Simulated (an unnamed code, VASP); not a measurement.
## Two plane-wave programs on ZrS

POSCAR

```
ZrS
1.0
    0.0000000000      2.6306780000      2.6306780000
    2.6306780000      0.0000000000      2.6306780000
    2.6306780000      2.6306780000      0.0000000000
S Zr
1 1
Direct
    0.0000000000      0.0000000000      0.0000000000
    0.5000000000      0.5000000000      0.5000000000
```

The input INCAR.step1:

```
SYSTEM = ZrS
ALGO = Normal
EDIFF = 1E-5
ENCUT = 550
GGA = PE
GGA_COMPAT = .FALSE.
ISMEAR = -1
LASPH = .TRUE.
LCHARG = .FALSE.
LREAL = .FALSE.
LWAVE = .TRUE.
NBANDS = 16
NELM = 120
PREC = Accurate
SIGMA = 0.0877
```

File INCAR.step2:

```
SYSTEM = ZrS
ALGO = Normal
EDIFF = 1E-6
ENCUT = 550
GGA_COMPAT = .FALSE.
ISIF = 2
ISMEAR = -1
ISTART = 1
LASPH = .TRUE.
LCHARG = .FALSE.
LMIXTAU = .TRUE.
LREAL = .FALSE.
LWAVE = .FALSE.
METAGGA = R2SCAN
NBANDS = 16
NELM = 120
PREC = Accurate
SIGMA = 0.0877
```

KPOINTS

```
k-points
0
G
  11 11 11
  0 0 0
```

Input for the unnamed code:

```yaml
crystal:
  lattice:
    - [0.0, 2.630678, 2.630678]
    - [2.630678, 0.0, 2.630678]
    - [2.630678, 2.630678, 0.0]
  atoms:
    - { symbol: S, position: [0.0, 0.0, 0.0] }
    - { symbol: Zr, position: [0.5, 0.5, 0.5] }
  symmetry: { tolerance: 0.0003 }
kpoints:
  mp_grid: { grid: [11, 11, 11], shift: [0, 0, 0] }
  band_path:
    path:
      - [0.0, 0.0, 0.0]
      - [0.5, 0.0, 0.5]
      - [0.625, 0.25, 0.625]
      - [0.375, 0.375, 0.75]
      - [0.0, 0.0, 0.0]
      - [0.5, 0.5, 0.5]
      - [0.5, 0.25, 0.75]
      - [0.5, 0.0, 0.5]
    npoints: 8
magnetization:
  spin_polarized: false
scf:
  occupations: { method: fermi_dirac, width: 0.0877 }
  lower_state_search: "off"
  max_iter: 200
hamiltonian:
  pseudopotentials: { kind: paw }
  xc: r2scan
basis:
  ecutwfc: 500
  fft_grid_basis: typed
output:
  forces: true
  stress: true
  eigenvalues: true
  bader: true
  populations: true
  elf: true
  write_potential: true
  volumetric_format: npy
  dos:
    e_range: [-12, 8]
    de: 0.05
    projected: { site_lists: { S: [S], Zr: [Zr] } }
checkpoint:
  read: saved_state
```

Alike in both runs: task single point; functional r2SCAN; k mesh 11 × 11 × 11; occupations fermi-dirac, width 0.0877 eV; no spin polarisation.

|  | VASP | unnamed code |
| --- | --- | --- |
| version | VASP 6.6.1 | unnamed code |
| potentials or method | VASP PAW PBE potentials, release 64 (S, Zr_sv), cutoff 550 eV | PAW plane waves |
| valence electrons in the cell | 18 | 18 |

```csv
,VASP,unnamed code,unnamed code less VASP
pressure (GPa),-2.7,-2.7,0.00
```

VASP's potentials were made for PBE, not for r2SCAN.
